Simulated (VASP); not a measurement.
# Au (Pm-3m) in VASP: a series of runs, part 2 of 2

VASP 6.6.1. The steps go on from the part before.

### Step 4. Electric field gradients, PBE (volume scaled by 0.97)

INCAR reads:

```
PREC     = Accurate       # precision mode
ENCUT    = 520            # plane-wave cutoff, eV
EDIFF    = 1E-8           # SCF threshold, eV
ISMEAR   = -1             # smearing method
SIGMA    = 0.08           # smearing width, eV
LREAL    = F              # projectors in reciprocal space
LASPH    = T              # aspherical terms in the spheres
NELM     = 100            # most SCF steps
ALGO     = Normal         # electronic algorithm
ISIF     = 2              # what is computed and relaxed
LWAVE    = F              # write WAVECAR
LCHARG   = F              # write CHGCAR
GGA      = PE             # functional
LEFG     = T            
NBANDS   = 12             # bands
```

KPOINTS reads:

```
regular mesh
0
Gamma
  12 12 12
```

POSCAR reads:

```
Au
1.0
    2.7200788651      0.0000000000      0.0000000000
    0.0000000000      2.7200788651      0.0000000000
    0.0000000000      0.0000000000      2.7200788651
Au
1
Direct
    0.0000000000      0.0000000000      0.0000000000
```

Potentials or basis: VASP PAW PBE potentials, release 64 (Au).

Launch:

```sh
$ cat potpaw_PBE.64/Au/POTCAR > POTCAR
$ mpirun -np 1 vasp_std > vasp.out
```

OUTCAR:

```text
PREC = Accurate
   ENCUT = 520
   EDIFF = 1E-8
   ISMEAR = -1
   LREAL = F
   LASPH = T
   NELM = 100
   ISIF = 2
   GGA = PE

 ion  position               nearest neighbor table
   1  0.000  0.000  0.000-

  LATTYP: Found a simple cubic cell.
 ALAT       =     2.7200788651

  Lattice vectors:

 A1 = (   2.7200788651,   0.0000000000,   0.0000000000)
 A2 = (   0.0000000000,   2.7200788651,   0.0000000000)
 A3 = (   0.0000000000,   0.0000000000,   2.7200788651)

Analysis of symmetry for initial positions (statically):
=====================================================================
 Subroutine PRICEL returns:
 Original cell was already a primitive cell.

 Routine SETGRP: Setting up the symmetry group for a
 simple cubic supercell.

 Subroutine GETGRP returns: Found 48 space group operations
 (whereof 48 operations were pure point group operations)
 out of a pool of 48 trial point group operations.

The static configuration has the point symmetry O_h .

Analysis of symmetry for dynamics (positions and initial velocities):
=====================================================================
 Subroutine PRICEL returns:
 Original cell was already a primitive cell.

 Routine SETGRP: Setting up the symmetry group for a
 simple cubic supercell.

 Subroutine GETGRP returns: Found 48 space group operations
 (whereof 48 operations were pure point group operations)
 out of a pool of 48 trial point group operations.

The dynamic configuration has the point symmetry O_h .

 Subroutine INISYM returns: Found 48 space group operations
 (whereof 48 operations are pure point group operations),
 and found     1 'primitive' translations
[... 159 lines left out ...]
     11      28.1289      0.00000
     12      28.1289      0.00000
[... 331 lines left out ...]
 k-point    24 :       0.4167    0.3333    0.0000
  band No.  band energies     occupation
      1       1.3928      2.00000
      2       1.5373      2.00000
      3       4.0228      2.00000
      4       4.3072      2.00000
      5       4.5268      2.00000
      6       7.2554      0.00160
      7      11.7124      0.00000
      8      16.4655      0.00000
      9      20.6252      0.00000
     10      26.4448      0.00000
     11      28.9152      0.00000
     12      29.2206      0.00000

 [... further k-points ...]

------------------------ aborting loop because EDIFF is reached ----------------------------------------

  FORCE on cell =-STRESS in cart. coord.  units (eV):
  Direction    XX          YY          ZZ          XY          YZ          ZX
  --------------------------------------------------------------------------------------
  -------------------------------------------------------------------------------------
  Total        0.4115429      0.4115429      0.4115429     -0.0000000     -0.0000000     -0.0000000
  in kB       32.7628146     32.7628146     32.7628146     -0.0000000     -0.0000000     -0.0000000
  external PRESSURE =      32.7628146 kB  Pullay stress =       0.0000000 kB

 VOLUME and BASIS-vectors are now :
 -----------------------------------------------------------------------------
  energy-cutoff  :      520.00
  volume of cell :       20.13
      direct lattice vectors                 reciprocal lattice vectors
     2.720078865  0.000000000  0.000000000     0.367636399  0.000000000  0.000000000
     0.000000000  2.720078865  0.000000000     0.000000000  0.367636399  0.000000000
     0.000000000  0.000000000  2.720078865     0.000000000  0.000000000  0.367636399

 POSITION                                       TOTAL-FORCE (eV/Angst)
 -----------------------------------------------------------------------------------
      0.00000      0.00000      0.00000         0.000000      0.000000      0.000000
 -----------------------------------------------------------------------------------
    total drift:                                0.000000      0.000000      0.000000

  FREE ENERGIE OF THE ION-ELECTRON SYSTEM (eV)
  ---------------------------------------------------
  free  energy   TOTEN  =        -3.0178765933 eV

  energy  without entropy=       -3.0108944945  energy(sigma->0) =       -3.01438554

 Electric field gradients (V/A^2)
---------------------------------------------------------------------
 ion       V_xx      V_yy      V_zz      V_xy      V_xz      V_yz
---------------------------------------------------------------------
   1       0.000     0.000     0.000    -0.000     0.000     0.000
---------------------------------------------------------------------

 Electric field gradients after diagonalization (V/A^2)
 (convention: |V_zz| > |V_xx| > |V_yy|)
----------------------------------------------------------------------
 ion       V_xx      V_yy      V_zz     asymmetry (V_yy - V_xx)/ V_zz
----------------------------------------------------------------------
   1       0.000     0.000     0.000      -0.483
----------------------------------------------------------------------

           NMR quadrupolar parameters

 Cq : quadrupolar parameter    Cq=e*Q*V_zz/h
 eta: asymmetry parameters     (V_yy - V_xx)/ V_zz
 Q  : nuclear electric quadrupole moment in mb (millibarn)
----------------------------------------------------------------------
 ion       Cq(MHz)       eta       Q (mb)
----------------------------------------------------------------------
   1       0.000      -0.483       1.000
----------------------------------------------------------------------
```

It took 23 s on 1 thread of Intel Xeon 8259CL, shared host; peak memory 0.14 GiB.

Results:

| Property | Result |
| --- | --- |
| Free energy | -3.0179 eV |
| Pressure | 3.3 GPa |

Caveat: the cell differs from its parent crystal (volume scaled by 0.97); without QUAD_EFG the Cq values of the log hold for a quadrupole moment of 1 mb, not for the nuclei; spin-orbit coupling is left out, which moves the levels of the heavy elements.

### Step 5. Electric field gradients, PBE

This run uses another cell than the first one, of 20.75 Å³/atom, 1.063 times its volume.

INCAR reads:

```
SYSTEM = Au
PREC     = Accurate       ! precision mode
ENCUT    = 520            ! plane-wave cutoff, eV
EDIFF    = 1E-8           ! SCF threshold, eV
ISMEAR   = -1             ! smearing method
SIGMA    = 0.08           ! smearing width, eV
LREAL    = .FALSE.        ! projectors in reciprocal space
LASPH    = .TRUE.         ! aspherical terms in the spheres
NELM     = 80             ! most SCF steps
ALGO     = Normal         ! electronic algorithm
ISIF     = 2              ! what is computed and relaxed
LWAVE    = .FALSE.        ! write WAVECAR
LCHARG   = .FALSE.        ! write CHGCAR
GGA      = PE             ! functional
LEFG     = .TRUE.       
NBANDS   = 12             ! bands
```

KPOINTS reads:

```
regular mesh
0
G
  12 12 12
  0 0 0
```

POSCAR reads:

```
Au
1.0
    2.7478366890      0.0000000000      0.0000000000
    0.0000000000      2.7478366890      0.0000000000
    0.0000000000      0.0000000000      2.7478366890
Au
1
Direct
    0.0000000000      0.0000000000      0.0000000000
```

Potentials or basis: VASP PAW PBE potentials, release 64 (Au).

Launch:

```sh
$ cat potpaw_PBE.64/Au/POTCAR > POTCAR
$ mpirun -np 1 vasp_std > vasp.out
```

OUTCAR:

```text
SYSTEM = Au
   PREC = Accurate
   ENCUT = 520
   EDIFF = 1E-8
   ISMEAR = -1
   LREAL = .FALSE.
   LASPH = .TRUE.
   NELM = 80
   ISIF = 2
   GGA = PE

 ion  position               nearest neighbor table
   1  0.000  0.000  0.000-

  LATTYP: Found a simple cubic cell.
 ALAT       =     2.7478366890

  Lattice vectors:

 A1 = (   2.7478366890,   0.0000000000,   0.0000000000)
 A2 = (   0.0000000000,   2.7478366890,   0.0000000000)
 A3 = (   0.0000000000,   0.0000000000,   2.7478366890)

Analysis of symmetry for initial positions (statically):
=====================================================================
 Subroutine PRICEL returns:
 Original cell was already a primitive cell.

 Routine SETGRP: Setting up the symmetry group for a
 simple cubic supercell.

 Subroutine GETGRP returns: Found 48 space group operations
 (whereof 48 operations were pure point group operations)
 out of a pool of 48 trial point group operations.

[... 537 lines left out ...]

 VOLUME and BASIS-vectors are now :
 -----------------------------------------------------------------------------
  energy-cutoff  :      520.00
  volume of cell :       20.75
      direct lattice vectors                 reciprocal lattice vectors
     2.747836689  0.000000000  0.000000000     0.363922646  0.000000000  0.000000000
     0.000000000  2.747836689  0.000000000     0.000000000  0.363922646  0.000000000
     0.000000000  0.000000000  2.747836689     0.000000000  0.000000000  0.363922646

 POSITION                                       TOTAL-FORCE (eV/Angst)
 -----------------------------------------------------------------------------------
      0.00000      0.00000      0.00000         0.000000      0.000000      0.000000
 -----------------------------------------------------------------------------------
    total drift:                                0.000000      0.000000      0.000000

  FREE ENERGIE OF THE ION-ELECTRON SYSTEM (eV)
  ---------------------------------------------------
  free  energy   TOTEN  =        -3.0241109803 eV

  energy  without entropy=       -3.0172025459  energy(sigma->0) =       -3.02065676

 Electric field gradients (V/A^2)
---------------------------------------------------------------------
 ion       V_xx      V_yy      V_zz      V_xy      V_xz      V_yz
---------------------------------------------------------------------
   1      -0.000    -0.000    -0.000     0.000     0.000    -0.000
---------------------------------------------------------------------

 Electric field gradients after diagonalization (V/A^2)
 (convention: |V_zz| > |V_xx| > |V_yy|)
----------------------------------------------------------------------
 ion       V_xx      V_yy      V_zz     asymmetry (V_yy - V_xx)/ V_zz
----------------------------------------------------------------------
   1      -0.000    -0.000    -0.000      -0.060
----------------------------------------------------------------------

           NMR quadrupolar parameters

 Cq : quadrupolar parameter    Cq=e*Q*V_zz/h
 eta: asymmetry parameters     (V_yy - V_xx)/ V_zz
 Q  : nuclear electric quadrupole moment in mb (millibarn)
----------------------------------------------------------------------
 ion       Cq(MHz)       eta       Q (mb)
----------------------------------------------------------------------
   1      -0.000      -0.060       1.000
----------------------------------------------------------------------
```

Wall time 24 s (1 thread of Intel Xeon 8259CL, shared host); peak memory 0.14 GiB.

Results:

```yaml
Free_energy: -3.0241 eV
Pressure: -0.2 GPa
```

Levels at points of the mesh, in eV from the Fermi level:
| k point | band 3 | band 4 | band 5 | band 6 | band 7 | band 8 |
| --- | --- | --- | --- | --- | --- | --- |
| (0.00, 0.00, 0.00) | -5.62 | -1.45 | -1.45 | -1.45 | 13.83 | 13.83 |
| (0.50, 0.00, 0.00) | -2.87 | -2.87 | -1.32 | -0.43 | 2.03 | 16.32 |
| (0.50, 0.50, 0.00) | -2.62 | -2.62 | -0.32 | 3.84 | 3.84 | 6.37 |
| (0.50, 0.50, 0.50) | -4.89 | -0.22 | -0.22 | 8.40 | 8.40 | 8.40 |

Caveat: without QUAD_EFG the Cq values of the log hold for a quadrupole moment of 1 mb, not for the nuclei; spin-orbit coupling is left out, which moves the levels of the heavy elements.

### Step 6. Electric field gradients, PBE (volume scaled by 1.03)

INCAR reads:

```
PREC = Accurate
ENCUT = 520
EDIFF = 1E-8
ISMEAR = -1
SIGMA = 0.08
LREAL = F
LASPH = T
NELM = 100
ALGO = Normal
ISIF = 2
LWAVE = F
LCHARG = F
GGA = PE
LEFG = T
NBANDS = 12
```

KPOINTS reads:

```
Automatic mesh
0
Gamma
  12 12 12
```

POSCAR reads:

```
Au
1.0
    2.7750447624      0.0000000000      0.0000000000
    0.0000000000      2.7750447624      0.0000000000
    0.0000000000      0.0000000000      2.7750447624
Au
1
Direct
    0.0000000000      0.0000000000      0.0000000000
```

Potentials or basis: VASP PAW PBE potentials, release 64 (Au).

Launch:

```sh
$ cat potpaw_PBE.64/Au/POTCAR > POTCAR
$ mpirun -np 1 vasp_std > vasp.out
```

OUTCAR:

```text
PREC = Accurate
   ENCUT = 520
   EDIFF = 1E-8
   ISMEAR = -1
   LREAL = F
   LASPH = T
   NELM = 100
   ISIF = 2
   GGA = PE

 ion  position               nearest neighbor table
   1  0.000  0.000  0.000-

  LATTYP: Found a simple cubic cell.
 ALAT       =     2.7750447624

  Lattice vectors:

 A1 = (   2.7750447624,   0.0000000000,   0.0000000000)
 A2 = (   0.0000000000,   2.7750447624,   0.0000000000)
 A3 = (   0.0000000000,   0.0000000000,   2.7750447624)

Analysis of symmetry for initial positions (statically):
[... 564 lines left out ...]

  FREE ENERGIE OF THE ION-ELECTRON SYSTEM (eV)
  ---------------------------------------------------
  free  energy   TOTEN  =        -3.0182044574 eV

  energy  without entropy=       -3.0113745701  energy(sigma->0) =       -3.01478951

 Electric field gradients (V/A^2)
---------------------------------------------------------------------
 ion       V_xx      V_yy      V_zz      V_xy      V_xz      V_yz
---------------------------------------------------------------------
   1      -0.000    -0.000    -0.000     0.000     0.000     0.000
---------------------------------------------------------------------

 Electric field gradients after diagonalization (V/A^2)
 (convention: |V_zz| > |V_xx| > |V_yy|)
----------------------------------------------------------------------
 ion       V_xx      V_yy      V_zz     asymmetry (V_yy - V_xx)/ V_zz
----------------------------------------------------------------------
   1      -0.000    -0.000    -0.000      -0.108
----------------------------------------------------------------------

           NMR quadrupolar parameters

 Cq : quadrupolar parameter    Cq=e*Q*V_zz/h
 eta: asymmetry parameters     (V_yy - V_xx)/ V_zz
 Q  : nuclear electric quadrupole moment in mb (millibarn)
----------------------------------------------------------------------
 ion       Cq(MHz)       eta       Q (mb)
----------------------------------------------------------------------
   1      -0.000      -0.108       1.000
----------------------------------------------------------------------
```

Run time: 24 s. Hardware: 1 thread of Intel Xeon 8259CL, shared host; peak memory 0.15 GiB.

What came out:

```yaml
Free_energy: -3.0182 eV
Pressure: -3.0 GPa
```

Caveat: the cell differs from its parent crystal (volume scaled by 1.03); without QUAD_EFG the Cq values of the log hold for a quadrupole moment of 1 mb, not for the nuclei; spin-orbit coupling is left out, which moves the levels of the heavy elements.

### Step 7. Summary

| cell | cutoff (eV) | gap on the mesh (eV) | pressure (GPa) |
| --- | --- | --- | --- |
| a = 2.692 Å, 1 atom | 400 | none | 7.4 |
| a = 2.692 Å, 1 atom | 520 | none | 7.4 |
| a = 2.720 Å, 1 atom | 520 | none | 3.3 |
| a = 2.748 Å, 1 atom | 520 | none | -0.2 |
| a = 2.775 Å, 1 atom | 520 | none | -3.0 |

Alike in all rows: task electric field gradients; level PBE; potentials or basis VASP PAW PBE potentials, release 64 (Au); no spin polarisation; k mesh 12 × 12 × 12; smearing fermi-dirac 0.08 eV.

Caveats: spin-orbit coupling is left out, which moves the levels of the heavy elements.

Absolute energies hang on the potentials; compare differences alone.
